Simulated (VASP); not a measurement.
# CoSn (P6/mmm) in VASP: notebook

The runs below take CoSn through single point, with PBEsol.

All numbers are computed with VASP 6.6.1; they aren't measurements. Logs are shortened: lines on timing, memory, paths and dates and some standing lists are left out, and cuts for length are marked.

## 1. The cell of the first run

The structure is hexagonal, space group P6/mmm (No. 191). Conventional cell: a = 5.220 Å, b = 5.220 Å, c = 4.419 Å, α = 90.00°, β = 90.00°, γ = 120.00°. Within 3.4 Å of Co (site symmetry mmm) lie 6 Sn at 2.61 to 2.67 Å and 4 Co at 2.61 Å. Sn (site symmetry -6m2) has 6 Co at 2.67 Å and 3 Sn at 3.01 Å within 3.5 Å. Sn (site symmetry 6/mmm) has 6 Co at 2.61 Å within 3.4 Å.

## 2. Single point, PBEsol (strain along c alone, the other axes held: +6.0 %)

INCAR reads:

```
SYSTEM = CoSn
  PREC = Accurate
  ENCUT = 520
  EDIFF = 1E-6
  ISMEAR = 0
  SIGMA = 0.1
  LREAL = .False.
  LASPH = .True.
  NELM = 60
  ALGO = Fast
  ISIF = 2
  LWAVE = .False.
  LCHARG = .False.
  GGA = PS
  NBANDS = 44
```

KPOINTS reads:

```
Automatic mesh
0
Gamma
  12 12 8
  0 0 0
```

POSCAR reads:

```
CoSn
1.0
    5.2197158217      0.0000000000      0.0000000000
   -2.6098579108      4.5204065021      0.0000000000
    0.0000000000      0.0000000000      4.4185801975
Co Sn
3 3
Direct
    0.0000000000      0.5000000000      0.0000000000
    0.5000000000      0.5000000000      0.0000000000
    0.5000000000      0.0000000000      0.0000000000
    0.6666666667      0.3333333333      0.5000000000
    0.3333333333      0.6666666667      0.5000000000
    0.0000000000      0.0000000000      0.0000000000
```

Potentials or basis: VASP PAW PBE potentials, release 64 (Co, Sn_d).

On the command line:

```bash
> cat potpaw_PBE.64/Co/POTCAR potpaw_PBE.64/Sn_d/POTCAR > POTCAR
> mpirun -np 1 vasp_std > vasp.out
```

OUTCAR:

```text
SYSTEM = CoSn
   PREC = Accurate
   ENCUT = 520
   EDIFF = 1E-6
   ISMEAR = 0
   LREAL = .False.
   LASPH = .True.
   NELM = 60
   ISIF = 2
   GGA = PS

 ion  position               nearest neighbor table
   1  0.000  0.500  0.000-   6 2.61   6 2.61   2 2.61   2 2.61   3 2.61   3 2.61   5 2.67   5 2.67
                             4 2.67   4 2.67
   2  0.500  0.500  0.000-   3 2.61   3 2.61   1 2.61   1 2.61   6 2.61   6 2.61   5 2.67   5 2.67
                             4 2.67   4 2.67
   3  0.500  0.000  0.000-   2 2.61   2 2.61   6 2.61   6 2.61   1 2.61   1 2.61   5 2.67   5 2.67
                             4 2.67   4 2.67
   4  0.667  0.333  0.500-   3 2.67   3 2.67   1 2.67   1 2.67   2 2.67   2 2.67   5 3.01   5 3.01
                             5 3.01   6 3.74   6 3.74   6 3.74   6 3.74   6 3.74   6 3.74
   5  0.333  0.667  0.500-   3 2.67   3 2.67   1 2.67   1 2.67   2 2.67   2 2.67   4 3.01   4 3.01
                             4 3.01   6 3.74   6 3.74   6 3.74   6 3.74   6 3.74   6 3.74
   6  0.000  0.000  0.000-   1 2.61   1 2.61   3 2.61   3 2.61   2 2.61   2 2.61   5 3.74   4 3.74
                             5 3.74   4 3.74   4 3.74   4 3.74   5 3.74   5 3.74   4 3.74   5 3.74

  LATTYP: Found a hexagonal cell.
 ALAT       =     5.2197158217
 C/A-ratio  =     0.8465173869

  Lattice vectors:

 A1 = (   5.2197158217,   0.0000000000,   0.0000000000)
 A2 = (  -2.6098579108,   4.5204065021,   0.0000000000)
 A3 = (   0.0000000000,   0.0000000000,   4.4185801975)

Analysis of symmetry for initial positions (statically):
=====================================================================
 Subroutine PRICEL returns:
 Original cell was already a primitive cell.

 Routine SETGRP: Setting up the symmetry group for a
 hexagonal supercell.

 Subroutine GETGRP returns: Found 24 space group operations
 (whereof 24 operations were pure point group operations)
 out of a pool of 24 trial point group operations.

The static configuration has the point symmetry D_6h.

Analysis of symmetry for dynamics (positions and initial velocities):
=====================================================================
 Subroutine PRICEL returns:
 Original cell was already a primitive cell.

 Routine SETGRP: Setting up the symmetry group for a
 hexagonal supercell.

 Subroutine GETGRP returns: Found 24 space group operations
 (whereof 24 operations were pure point group operations)
 out of a pool of 24 trial point group operations.

The dynamic configuration has the point symmetry D_6h.

 Subroutine INISYM returns: Found 24 space group operations
[... 105 lines left out ...]
   EDIFF  = 0.1E-05   stopping-criterion for ELM
   LREAL  =      F    real-space projection
   EDIFFG = 0.1E-04   stopping-criterion for IOM
   NSW    =      0    number of steps for IOM
   IBRION =     -1    ionic relax: 0-MD 1-quasi-New 2-CG
   NFREE  =      0    steps in history (QN), initial steepest desc. (CG)
   ISIF   =      2    stress and relaxation
   ISYM   =      2    0-nonsym 1-usesym 2-fastsym
   POTIM  = 0.5000    time-step for ionic-motion
   TEBEG  =    0.0;   TEEND  =   0.0 temperature during run
   PSTRESS=    0.0 pullay stress
   NELECT =      69.0000    total number of electrons
   NUPDOWN=      -1.0000    fix difference up-down
   EMIN   =  10.00;   EMAX   =-10.00  energy-range for DOS
   EFERMI =   0.00;   METHOD = LEGACY
   ISMEAR =     0;   SIGMA  =   0.10  broadening in eV -4-tet -1-fermi 0-gaus
   EFERMI_NEDOS =   21; number of points for ismear=-14 and -15
   IALGO  =     68    algorithm
   IMIX   =      4    mixing-type and parameters
     AMIX     =   0.40;   BMIX     =  1.00
     AMIX_MAG =   1.60;   BMIX_MAG =  1.00
  volume/ion in A,a.u.               =      17.38       117.26
  Fermi-wavevector in a.u.,A,eV,Ry     =   1.426666  2.696007 27.692951  2.035374
  Thomas-Fermi vector in A             =   2.546918
   LORBIT       =      0    0 simple, 1 ext, 2 COOP (PROOUT), +10 PAW based schemes
   GGA     = PS    functional components
   LHFCALC =     F    Hartree Fock is set to
   AEXX    =    0.0000 exact exchange contribution
   IVDW    =     0    specifies the selected vdW correction
   LEPSILON=     F    determine dielectric tensor
   LRPA    =     F    only Hartree local field effects (RPA)
 non-spin polarized calculation
 RMM-DIIS sequential band-by-band and
 Gauss-broadening in eV      SIGMA  =   0.10
  energy-cutoff  :      520.00
  volume of cell :      104.26
 maximum number of plane-waves:      2830
 NGX is ok and might be reduce to    40
   NGX = 19   NGY = 19   NGZ = 17

 number of electron      68.9999998 magnetization

 Free energy of the ion-electron system (eV)
  ---------------------------------------------------
  ext. energy  EPLUGINS =         0.00000000
  ---------------------------------------------------
  free energy    TOTEN  =       -36.70679735 eV

  energy without entropy =      -36.68021995  energy(sigma->0) =      -36.69350865

 E-fermi :   9.3940     XC(G=0): -11.7833

 val. band max:        9.3762574530   @ k =   0.4167   0.0833   0.2500
 cond. band min:       9.4036898847   @ k =   0.4167   0.0000   0.2500
 fundamental gap:      0.0274324317
 Fermi energy:         9.3939525569

 k-point     1 :       0.0000    0.0000    0.0000
  band No.  band energies     occupation
      1     -11.9240      2.00000
      2     -11.9240      2.00000
      3     -11.9190      2.00000
      4     -11.8099      2.00000
      5     -11.8099      2.00000
      6     -11.8094      2.00000
[... 1117 lines left out ...]
     43      14.1418      0.00000
     44      15.2814      0.00000

 [... further k-points ...]
[... 5 lines left out ...]
  --------------------------------------------------------------------------------------
  -------------------------------------------------------------------------------------
  Total       -2.3217542     -2.3217542     -8.9084592     -0.0000000      0.0000000     -0.0000000
  in kB      -35.6795801    -35.6795801   -136.9008319     -0.0000000      0.0000000     -0.0000000
  external PRESSURE =     -69.4199974 kB  Pullay stress =       0.0000000 kB

 VOLUME and BASIS-vectors are now :
 -----------------------------------------------------------------------------
  energy-cutoff  :      520.00
  volume of cell :      104.26
      direct lattice vectors                 reciprocal lattice vectors
     5.219715822  0.000000000  0.000000000     0.191581311  0.110609521  0.000000000
    -2.609857911  4.520406502  0.000000000     0.000000000  0.221219043  0.000000000
     0.000000000  0.000000000  4.418580197     0.000000000  0.000000000  0.226317042

 POSITION                                       TOTAL-FORCE (eV/Angst)
 -----------------------------------------------------------------------------------
     -1.30493      2.26020      0.00000        -0.000000      0.000000      0.000000
      1.30493      2.26020      0.00000        -0.000000      0.000000      0.000000
      2.60986      0.00000      0.00000        -0.000000      0.000000      0.000000
      2.60986      1.50680      2.20929         0.000000     -0.000000      0.000000
     -0.00000      3.01360      2.20929        -0.000000      0.000000      0.000000
      0.00000      0.00000      0.00000        -0.000000      0.000000      0.000000
 -----------------------------------------------------------------------------------
    total drift:                               -0.000000      0.000000     -0.000000

  FREE ENERGIE OF THE ION-ELECTRON SYSTEM (eV)
  ---------------------------------------------------
  free  energy   TOTEN  =       -36.7067973463 eV

  energy  without entropy=      -36.6802199495  energy(sigma->0) =      -36.69350865
```

OSZICAR:

```text
N       E                     dE             d eps       ncg     rms          rms(c)
DAV:   1     0.685914870371E+03    0.68591E+03   -0.31337E+04  8476   0.246E+03
DAV:   2     0.676881182177E+02   -0.61823E+03   -0.59952E+03  8360   0.599E+02
DAV:   3    -0.343352938562E+02   -0.10202E+03   -0.99030E+02  8500   0.222E+02
DAV:   4    -0.397044973927E+02   -0.53692E+01   -0.53183E+01  9616   0.562E+01
DAV:   5    -0.398699190288E+02   -0.16542E+00   -0.16533E+00 11344   0.912E+00    0.157E+01
RMM:   6    -0.424775241817E+02   -0.26076E+01   -0.38723E+01  9015   0.419E+01    0.187E+01
RMM:   7    -0.370095365722E+02    0.54680E+01   -0.11594E+01  8909   0.252E+01    0.423E+00
RMM:   8    -0.367056531292E+02    0.30388E+00   -0.88030E-01  9498   0.479E+00    0.901E-01
RMM:   9    -0.367051461468E+02    0.50698E-03   -0.16722E-01 11667   0.222E+00    0.265E-01
RMM:  10    -0.367065015342E+02   -0.13554E-02   -0.32411E-02 13350   0.923E-01    0.181E-01
RMM:  11    -0.367066468997E+02   -0.14537E-03   -0.49103E-03 13181   0.446E-01    0.106E-01
RMM:  12    -0.367067740233E+02   -0.12712E-03   -0.16035E-03 14524   0.208E-01    0.488E-02
RMM:  13    -0.367067878848E+02   -0.13862E-04   -0.29516E-04 14224   0.925E-02    0.206E-02
RMM:  14    -0.367067964699E+02   -0.85850E-05   -0.87275E-05 14238   0.415E-02    0.872E-03
RMM:  15    -0.367067965244E+02   -0.54525E-07   -0.16490E-05 10106   0.275E-02    0.416E-03
RMM:  16    -0.367067973463E+02   -0.82194E-06   -0.83192E-06  7353   0.133E-02
   1 F= -.36706797E+02 E0= -.36693509E+02  d E =-.265774E-01
```

stdout:

```text
POSCAR found type information on POSCAR CoSn
 POSCAR found :  2 types and       6 ions
 scaLAPACK will be used
 -----------------------------------------------------------------------------
|                                                                             |
|                                                                             |
|     You enforced a specific xc type in the INCAR file but a different       |
|     I HOPE YOU KNOW WHAT YOU ARE DOING!                                     |
|                                                                             |
 -----------------------------------------------------------------------------

 LDA part: xc-table for (Slater+PW92), standard interpolation
 POSCAR, INCAR and KPOINTS ok, starting setup
 FFT: planning ... GRIDC
 FFT: planning ... GRID_SOFT
 FFT: planning ... GRID
 WAVECAR not read
 entering main loop
```

Run time: 4 min. Hardware: 1 thread of Intel Xeon 6975P-C (Granite Rapids), shared host; peak memory 0.46 GiB.

What came out:

* Free energy: -36.7068 eV
* Pressure: -6.9 GPa
* Band gap on the k mesh: zero (an odd number of electrons rules out a gap without spin polarisation)

Caveat: the cell differs from its parent crystal (strain along c alone, the other axes held: +6.0 %); the cell stands under tension; the PAW data sets were made with another functional, which shifts forces and pressure a little; spin-orbit coupling is left out, which moves the levels of the heavy elements; the run has no spin polarisation. Spin polarisation is off, so any magnetic state and its effect on volume and gap are missing.

[end of part 1 of 3]
